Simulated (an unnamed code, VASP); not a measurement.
## In3Sb: VASP beside the unnamed code

```
In Sb
1.0
    -2.41808    2.45596    4.72832
     2.41808   -2.45596    4.72832
     2.41808    2.45596   -4.72832
In Sb
3 1
Direct
  0.74929 0.24929 0.50000
  0.25071 0.75071 0.50000
  0.00000 0.00000 0.00000
  0.50000 0.50000 0.00000
```

Alike in both runs: functional PBE; k mesh 6 × 6 × 6; occupations gaussian, width 0.1 eV; no spin polarisation.

The unnamed code relaxed the structure, and its values are those at the end. VASP's run is a single point on that final structure, the one shown.

|  | VASP | unnamed code |
| --- | --- | --- |
| version | VASP 6.6.1 | unnamed code |
| potentials or method | VASP PAW PBE potentials, release 64 (In_d, Sb), cutoff 520 eV | scalar-relativistic, plane waves, PAW |
| valence electrons in the cell | 44 | 54 |

The unnamed code gave:

* gap on the k mesh at the Fermi level (eV): none
* pressure (GPa): 0.2

Question: What did VASP give for the same quantities?

Answer: gap on the k mesh at the Fermi level (eV): none; pressure (GPa): 0.1.

A gap of «none» marks a metal or a gap that the smearing closes. VASP's potentials hold 44 valence electrons a cell and the unnamed code's 54, so a difference there can come from the potentials and not from the codes.

Neither program's run includes spin-orbit coupling.

Run times:

- unnamed code: 147 s of wall time on 1 thread of an Arm Neoverse V1, started by `dft run input.yaml --threads 1 --pin off --max-ram 2560MiB --backend cpu --events-out ev --progress --plain --runs-dir out`.

Each time is that of a single run on a shared host, so it is rough. The unnamed code's time covers its whole relaxation, of 14 steps. The unnamed code was a development build.
